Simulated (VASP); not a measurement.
# ZnS (R3m) in VASP: further runs

Runs on ZnS. Level: r2SCAN. Tasks: single point.

Program: VASP 6.6.1. These are calculated values, not measurements. Logs are shortened: lines on timing, memory, paths and dates and some standing lists are left out, and cuts for length are marked.

### 1 The cell of the first run

Symmetry: R3m, No. 160, trigonal system. The conventional cell has a = 3.807 Å, b = 3.807 Å, c = 28.062 Å, α = 90.00°, β = 90.00°, γ = 120.00°. Within 3.0 Å of Zn (site symmetry 3m) lie 4 S at 2.24 to 2.37 Å. Zn (site symmetry 3m) has 4 S at 2.23 to 2.37 Å within 3.0 Å. Within 3.0 Å of Zn (site symmetry 3m) lie 4 S at 2.24 to 2.37 Å. S (site symmetry 3m) has 4 Zn at 2.24 to 2.37 Å within 3.0 Å. S (site symmetry 3m) has 4 Zn at 2.24 to 2.37 Å within 3.0 Å. Within 3.0 Å of S (site symmetry 3m) lie 4 Zn at 2.23 to 2.37 Å.

### 2 Single point, r2SCAN (all S atoms moved -0.100 Å, as atom 4 along Cartesian [0 0 1])

Input file POSCAR:

```
ZnS
1.0
    1.9036300238      1.0990613067      9.3541347981
   -1.9036300238      1.0990613067      9.3541347981
    0.0000000000     -2.1981226134      9.3541347981
Zn S
3 3
Direct
    0.9999789175      0.9999789175      0.9999789175
    0.2222813884      0.2222813884      0.2222813884
    0.4445836769      0.4445836769      0.4445836769
    0.0796984801      0.0796984801      0.0796984801
    0.5242650269      0.5242650269      0.5242650269
    0.3018280508      0.3018280508      0.3018280508
```

Input file INCAR.step1:

```
PREC = Accurate ; ENCUT = 520
ISMEAR = 0 ; SIGMA = 0.05
LREAL = F ; LASPH = T
NELM = 100 ; NBANDS = 36
GGA = PE ; ALGO = Normal
EDIFF = 1E-4 ; LWAVE = T
LCHARG = F
```

Input file INCAR.step2:

```
PREC = Accurate ; ENCUT = 520
EDIFF = 1E-6 ; ISMEAR = 0
SIGMA = 0.05 ; LREAL = F
LASPH = T ; NELM = 100
ALGO = Normal ; ISIF = 2
LWAVE = F ; LCHARG = F
METAGGA = R2SCAN ; LMIXTAU = T
NBANDS = 36 ; ISTART = 1
```

Input file KPOINTS:

```
regular mesh
0
Gamma
  6 6 6
```

Potentials or basis: VASP PAW PBE potentials, release 64 (Zn, S).

On the command line:

```
cat potpaw_PBE.64/Zn/POTCAR potpaw_PBE.64/S/POTCAR > POTCAR
cp INCAR.step1 INCAR
mpirun -np 1 vasp_std > vasp.out
cp INCAR.step2 INCAR
mpirun -np 1 vasp_std > vasp.out
```

OUTCAR:

```text
PREC = Accurate
   ENCUT = 520
   EDIFF = 1E-6
   ISMEAR = 0
   LREAL = F
   LASPH = T
   NELM = 100
   ISIF = 2
   METAGGA = R2SCAN
   ISTART = 1

 ion  position               nearest neighbor table
   1  1.000  1.000  1.000-   4 2.24   6 2.37   6 2.37   6 2.37
   2  0.222  0.222  0.222-   6 2.23   5 2.37   5 2.37   5 2.37
   3  0.445  0.445  0.445-   5 2.24   4 2.37   4 2.37   4 2.37
   4  0.080  0.080  0.080-   1 2.24   3 2.37   3 2.37   3 2.37
   5  0.524  0.524  0.524-   3 2.24   2 2.37   2 2.37   2 2.37
   6  0.302  0.302  0.302-   2 2.23   1 2.37   1 2.37   1 2.37

  LATTYP: Found a trigonal (rhomboedric) cell.
 ALAT       =     9.6089323468
 COS(alpha) =     0.9215044899

  Lattice vectors:

 A1 = (   1.9036300238,   1.0990613067,   9.3541347981)
 A2 = (  -1.9036300238,   1.0990613067,   9.3541347981)
 A3 = (   0.0000000000,  -2.1981226134,   9.3541347981)

Analysis of symmetry for initial positions (statically):
=====================================================================
 Subroutine PRICEL returns:
 Original cell was already a primitive cell.

 Routine SETGRP: Setting up the symmetry group for a
 trigonal (rhombohedral) supercell.

 Subroutine GETGRP returns: Found  6 space group operations
 (whereof  6 operations were pure point group operations)
 out of a pool of 12 trial point group operations.

The static configuration has the point symmetry C_3v.

Analysis of symmetry for dynamics (positions and initial velocities):
=====================================================================
 Subroutine PRICEL returns:
 Original cell was already a primitive cell.

 Routine SETGRP: Setting up the symmetry group for a
 trigonal (rhombohedral) supercell.

 Subroutine GETGRP returns: Found  6 space group operations
 (whereof  6 operations were pure point group operations)
 out of a pool of 12 trial point group operations.

The dynamic configuration has the point symmetry C_3v.

 Subroutine INISYM returns: Found  6 space group operations
 (whereof  6 operations are pure point group operations),
 and found     1 'primitive' translations

----------------------------------------------------------------------------------------

[... 99 lines left out ...]
   NELM   =    100;   NELMIN=  2; NELMDL=  0     # of ELM steps
   EDIFF  = 0.1E-05   stopping-criterion for ELM
   LREAL  =      F    real-space projection
   EDIFFG = 0.1E-04   stopping-criterion for IOM
   NSW    =      0    number of steps for IOM
   IBRION =     -1    ionic relax: 0-MD 1-quasi-New 2-CG
   NFREE  =      0    steps in history (QN), initial steepest desc. (CG)
   ISIF   =      2    stress and relaxation
   ISYM   =      2    0-nonsym 1-usesym 2-fastsym
   POTIM  = 0.5000    time-step for ionic-motion
   TEBEG  =    0.0;   TEEND  =   0.0 temperature during run
   PSTRESS=    0.0 pullay stress
   NELECT =      54.0000    total number of electrons
   NUPDOWN=      -1.0000    fix difference up-down
   EMIN   =  10.00;   EMAX   =-10.00  energy-range for DOS
   EFERMI =   0.00;   METHOD = LEGACY
   ISMEAR =     0;   SIGMA  =   0.05  broadening in eV -4-tet -1-fermi 0-gaus
   EFERMI_NEDOS =   21; number of points for ismear=-14 and -15
   IALGO  =     38    algorithm
   IMIX   =      4    mixing-type and parameters
     AMIX     =   0.40;   BMIX     =  1.00
     AMIX_MAG =   1.60;   BMIX_MAG =  1.00
  volume/ion in A,a.u.               =      19.57       132.07
  Fermi-wavevector in a.u.,A,eV,Ry     =   1.263629  2.387913 21.725220  1.596759
  Thomas-Fermi vector in A             =   2.396976
   LORBIT       =      0    0 simple, 1 ext, 2 COOP (PROOUT), +10 PAW based schemes
   METAGGA = R2SCAN    functional components
   LHFCALC =     F    Hartree Fock is set to
   AEXX    =    0.0000 exact exchange contribution
   IVDW    =     0    specifies the selected vdW correction
   LEPSILON=     F    determine dielectric tensor
   LRPA    =     F    only Hartree local field effects (RPA)
 non-spin polarized calculation
 Gauss-broadening in eV      SIGMA  =   0.05
  energy-cutoff  :      520.00
  volume of cell :      117.42
 maximum number of plane-waves:      3183
   NGX = 35   NGY = 35   NGZ = 35

 number of electron      53.9999977 magnetization

 Free energy of the ion-electron system (eV)
  ---------------------------------------------------
  ext. energy  EPLUGINS =         0.00000000
  ---------------------------------------------------
  free energy    TOTEN  =       -56.48305427 eV

  energy without entropy =      -56.48305427  energy(sigma->0) =      -56.48305427

 E-fermi :   2.1741     XC(G=0): -10.3195

 val. band max:        1.9667719846   @ k =   0.0000   0.0000   0.0000
 cond. band min:       4.6801695106   @ k =   0.0000   0.0000   0.0000
 fundamental gap:      2.7133975260
 Fermi energy:         2.1741241237

 k-point     1 :       0.0000    0.0000    0.0000
  band No.  band energies     occupation
      1     -11.8395      2.00000
      2     -11.1311      2.00000
      3     -11.1228      2.00000
      4      -4.7275      2.00000
      5      -4.5857      2.00000
      6      -4.5842      2.00000
[... 925 lines left out ...]
     35      10.0606      0.00000
     36      11.2420      0.00000

 [... further k-points ...]

------------------------ aborting loop because EDIFF is reached ----------------------------------------

  FORCE on cell =-STRESS in cart. coord.  units (eV):
  Direction    XX          YY          ZZ          XY          YZ          ZX
  --------------------------------------------------------------------------------------
  -------------------------------------------------------------------------------------
  Total       -0.9056548     -0.9056548      2.8139221      0.0000000      0.0000000      0.0000000
  in kB      -12.3570256    -12.3570256     38.3939958      0.0000000      0.0000000      0.0000000
  external PRESSURE =       4.5599816 kB  Pullay stress =       0.0000000 kB

 VOLUME and BASIS-vectors are now :
 -----------------------------------------------------------------------------
  energy-cutoff  :      520.00
  volume of cell :      117.42
      direct lattice vectors                 reciprocal lattice vectors
     1.903630024  1.099061307  9.354134798     0.262656080  0.151644559  0.035634865
    -1.903630024  1.099061307  9.354134798    -0.262656080  0.151644559  0.035634865
     0.000000000 -2.198122613  9.354134798     0.000000000 -0.303289117  0.035634865

 POSITION                                       TOTAL-FORCE (eV/Angst)
 -----------------------------------------------------------------------------------
      0.00000      0.00000     28.06181         0.000000     -0.000000     -0.744905
      0.00000      0.00000      6.23775         0.000000      0.000000     -0.758602
      0.00000      0.00000     12.47609         0.000000      0.000000     -0.758968
      0.00000      0.00000      2.23653         0.000000     -0.000000      0.748568
      0.00000      0.00000     14.71214         0.000000      0.000000      0.749587
      0.00000      0.00000      8.47002         0.000000      0.000000      0.764319
 -----------------------------------------------------------------------------------
    total drift:                                0.000000      0.000000     -0.078301

  FREE ENERGIE OF THE ION-ELECTRON SYSTEM (eV)
  ---------------------------------------------------
  free  energy   TOTEN  =       -56.4830542707 eV

  energy  without entropy=      -56.4830542707  energy(sigma->0) =      -56.48305427
```

OSZICAR.step1:

```text
N       E                     dE             d eps       ncg     rms          rms(c)
DAV:   1     0.414924242908E+03    0.41492E+03   -0.25228E+04  2304   0.181E+03
DAV:   2     0.294828339205E+02   -0.38544E+03   -0.37044E+03  2304   0.404E+02
DAV:   3    -0.198035300781E+02   -0.49286E+02   -0.48664E+02  2580   0.138E+02
DAV:   4    -0.216870866522E+02   -0.18836E+01   -0.18766E+01  2792   0.269E+01
DAV:   5    -0.217157594135E+02   -0.28673E-01   -0.28659E-01  2796   0.334E+00    0.123E+01
DAV:   6    -0.203983517023E+02    0.13174E+01   -0.26785E+00  3412   0.406E+01    0.948E+00
DAV:   7    -0.204409468704E+02   -0.42595E-01   -0.28202E+00  2548   0.783E+00    0.377E+00
DAV:   8    -0.204080447580E+02    0.32902E-01   -0.13252E-01  2992   0.331E+00    0.112E+00
DAV:   9    -0.204081079940E+02   -0.63236E-04   -0.37010E-02  3040   0.205E+00    0.345E-01
DAV:  10    -0.204082719807E+02   -0.16399E-03   -0.17027E-03  2764   0.532E-01    0.172E-01
DAV:  11    -0.204086353427E+02   -0.36336E-03   -0.60224E-04  2428   0.214E-01    0.123E-01
DAV:  12    -0.204086287888E+02    0.65538E-05   -0.58861E-05  1652   0.175E-01
   1 F= -.20408629E+02 E0= -.20408629E+02  d E =-.182851E-14
```

It took 27 min on 1 thread of Intel Xeon 6975P-C (Granite Rapids), shared host; peak memory 0.85 GiB.

Results:

```yaml
Free_energy: -56.4831 eV
Pressure: 0.5 GPa
Largest_force: 0.764 eV/Å
Band_gap_on_the_k_mesh: 2.71 eV
```

Forces in eV/Å, atoms in the order of the input:
```
Zn   0.000  0.000 -0.745
Zn   0.000  0.000 -0.759
Zn   0.000  0.000 -0.759
S    0.000  0.000  0.749
S    0.000  0.000  0.750
S    0.000  0.000  0.764
```

Stress tensor (GPa, compression positive):
```
-1.24  0.00  0.00
 0.00 -1.24  0.00
 0.00  0.00  3.84
```

Levels at points of the mesh, in eV from the valence-band top:
```tsv
k point	band 23	band 24	band 25	band 26	band 27	band 28	band 29	band 30	band 31	band 32
(0.00, 0.00, 0.00)	-0.78	-0.78	-0.23	0.00	0.00	2.71	3.95	4.09	6.78	6.78
(0.50, 0.00, 0.00)	-2.35	-2.00	-1.99	-1.51	-0.77	3.63	4.30	4.47	5.33	5.65
(0.50, 0.50, 0.00)	-2.35	-2.11	-1.47	-1.22	-1.22	3.64	4.05	4.71	5.24	6.37
(0.50, 0.50, 0.50)	-1.02	-0.28	-0.28	-0.27	-0.27	3.81	3.83	3.96	6.83	6.90
```

Caveat: the cell differs from its parent crystal (all S atoms moved -0.100 Å, as atom 4 along Cartesian [0 0 1]); the stress differs along the axes, from -1 to 4 GPa; the PAW data sets were made with another functional, which shifts forces and pressure a little.

### 3 Single point, r2SCAN (all S atoms moved +0.075 Å, as atom 4 along Cartesian [0 0 1])

Edit POSCAR of step 2 so:

```diff
@@ -11,4 +11,4 @@
     0.4445836769      0.4445836769      0.4445836769
-    0.0796984801      0.0796984801      0.0796984801
-    0.5242650269      0.5242650269      0.5242650269
-    0.3018280508      0.3018280508      0.3018280508
+    0.0859345815      0.0859345815      0.0859345815
+    0.5305011283      0.5305011283      0.5305011283
+    0.3080641522      0.3080641522      0.3080641522
```

Input file INCAR.step1:

```
SYSTEM = ZnS
PREC = Accurate
ENCUT = 520
ISMEAR = 0
SIGMA = 0.05
LREAL = .FALSE.
LASPH = .TRUE.
NELM = 100
NBANDS = 36
GGA = PE
ALGO = Normal
EDIFF = 1E-4
LWAVE = .TRUE.
LCHARG = .FALSE.
```

Input file INCAR.step2:

```
SYSTEM = ZnS
PREC = Accurate
ENCUT = 520
EDIFF = 1E-6
ISMEAR = 0
SIGMA = 0.05
LREAL = .FALSE.
LASPH = .TRUE.
NELM = 100
ALGO = Normal
ISIF = 2
LWAVE = .FALSE.
LCHARG = .FALSE.
METAGGA = R2SCAN
LMIXTAU = .TRUE.
NBANDS = 36
ISTART = 1
```

Input file KPOINTS:

```
regular mesh
0
G
  6 6 6
  0 0 0
```

Potentials or basis: VASP PAW PBE potentials, release 64 (Zn, S).

On the command line:

```
cat potpaw_PBE.64/Zn/POTCAR potpaw_PBE.64/S/POTCAR > POTCAR
cp INCAR.step1 INCAR
mpirun -np 1 vasp_std > vasp.out
cp INCAR.step2 INCAR
mpirun -np 1 vasp_std > vasp.out
```

Run time: 28 min. Hardware: 1 thread of Intel Xeon 6975P-C (Granite Rapids), shared host; peak memory 0.84 GiB.

It converged, with:

* Free energy: -56.5425 eV
* Pressure: 0.3 GPa
* Largest force: 0.371 eV/Å
* Band gap on the k mesh: 2.78 eV

Forces on the atoms (eV/Å):
```
Zn   0.000  0.000  0.367
Zn   0.000  0.000  0.368
Zn   0.000  0.000  0.366
S    0.000  0.000 -0.367
S    0.000  0.000 -0.364
S    0.000  0.000 -0.371
```

Stress tensor (GPa, compression positive):
```
 1.16  0.00  0.00
 0.00  1.16  0.00
 0.00  0.00 -1.44
```

Levels at points of the mesh, in eV from the valence-band top:
| k point | band 25 | band 26 | band 27 | band 28 | band 29 | band 30 |
| --- | --- | --- | --- | --- | --- | --- |
| (0.00, 0.00, 0.00) | -0.04 | -0.04 | 0.00 | 2.78 | 3.74 | 3.90 |
| (0.50, 0.00, 0.00) | -2.04 | -1.23 | -1.05 | 3.77 | 4.28 | 4.47 |
| (0.50, 0.50, 0.00) | -1.41 | -1.40 | -1.21 | 3.81 | 3.96 | 4.72 |
| (0.50, 0.50, 0.50) | -0.27 | -0.26 | -0.26 | 3.56 | 3.80 | 3.97 |

Caveat: the cell differs from its parent crystal (all S atoms moved +0.075 Å, as atom 4 along Cartesian [0 0 1]); the PAW data sets were made with another functional, which shifts forces and pressure a little.

### 4 Single point, r2SCAN (all S atoms moved +0.025 Å, as atom 4 along Cartesian [0 0 1])

Edit POSCAR of step 3 so:

```diff
@@ -11,4 +11,4 @@
     0.4445836769      0.4445836769      0.4445836769
-    0.0859345815      0.0859345815      0.0859345815
-    0.5305011283      0.5305011283      0.5305011283
-    0.3080641522      0.3080641522      0.3080641522
+    0.0841528382      0.0841528382      0.0841528382
+    0.5287193850      0.5287193850      0.5287193850
+    0.3062824089      0.3062824089      0.3062824089
```

Input file INCAR.step1:

```
ALGO = Normal ; EDIFF = 1E-4
ENCUT = 520 ; GGA = PE
ISMEAR = 0 ; LASPH = T
LCHARG = F ; LREAL = F
LWAVE = T ; NBANDS = 36
NELM = 80 ; PREC = Accurate
SIGMA = 0.05
```

Input file INCAR.step2:

```
ALGO = Normal ; EDIFF = 1E-7
ENCUT = 520 ; ISIF = 2
ISMEAR = 0 ; ISTART = 1
LASPH = T ; LCHARG = T
LELF = T ; LMIXTAU = T
LREAL = F ; LVHAR = T
LWAVE = F ; METAGGA = R2SCAN
NBANDS = 36 ; NELM = 80
PREC = Accurate ; SIGMA = 0.05
```

Input file KPOINTS:

```
k-points
0
Gamma
  6 6 6
```

On the command line:

```
cat potpaw_PBE.64/Zn/POTCAR potpaw_PBE.64/S/POTCAR > POTCAR
cp INCAR.step1 INCAR
mpirun -np 1 vasp_std > vasp.out
cp INCAR.step2 INCAR
mpirun -np 1 vasp_std > vasp.out
```

Run time: 24 min. Hardware: 1 thread of Intel Xeon 6975P-C (Granite Rapids), shared host; peak memory 0.87 GiB.

The run converged. Its results:

| Property | Result |
| --- | --- |
| Free energy | -56.5812 eV |
| Pressure | 0.1 GPa |
| Largest force | 0.136 eV/Å |
| Band gap on the k mesh | 2.78 eV |

Forces in eV/Å, atoms in the order of the input:
```
Zn   0.000  0.000  0.135
Zn   0.000  0.000  0.136
Zn   0.000  0.000  0.134
S    0.000  0.000 -0.136
S    0.000  0.000 -0.134
S    0.000  0.000 -0.136
```

Stress tensor (GPa, compression positive):
```
 0.43  0.00  0.00
 0.00  0.43  0.00
 0.00  0.00 -0.54
```

Levels at points of the mesh, in eV from the valence-band top:
```
           k point  band 25  band 26  band 27  band 28  band 29  band 30
(0.00, 0.00, 0.00)    -0.02     0.00     0.00     2.78     3.82     3.98
(0.50, 0.00, 0.00)    -1.99    -1.29    -0.94     3.76     4.31     4.50
(0.50, 0.50, 0.00)    -1.33    -1.32    -1.27     3.79     4.01     4.75
(0.50, 0.50, 0.50)    -0.25    -0.24    -0.24     3.65     3.84     4.00
```

Caveat: the cell differs from its parent crystal (all S atoms moved +0.025 Å, as atom 4 along Cartesian [0 0 1]); the PAW data sets were made with another functional, which shifts forces and pressure a little. A k mesh can miss the band edges.

### 5 The runs side by side

| cell | gap on the mesh (eV) | pressure (GPa) | largest force (eV/Å) |
| --- | --- | --- | --- |
| as given, atomic positions A | 2.71 | 0.5 | 0.76 |
| as given, atomic positions B | 2.78 | 0.3 | 0.37 |
| as given, atomic positions C | 2.78 | 0.1 | 0.14 |

Alike in all rows: task single point; level r2SCAN; potentials or basis VASP PAW PBE potentials, release 64 (Zn, S); no spin polarisation; k mesh 6 × 6 × 6; cutoff (eV) 520; smearing gaussian 0.05 eV.

Caveats: the PAW data sets were made with another functional, which shifts forces and pressure a little; the stress differs along the axes, from -1 to 4 GPa (at least some runs).

Absolute energies hang on the potentials; compare differences alone.
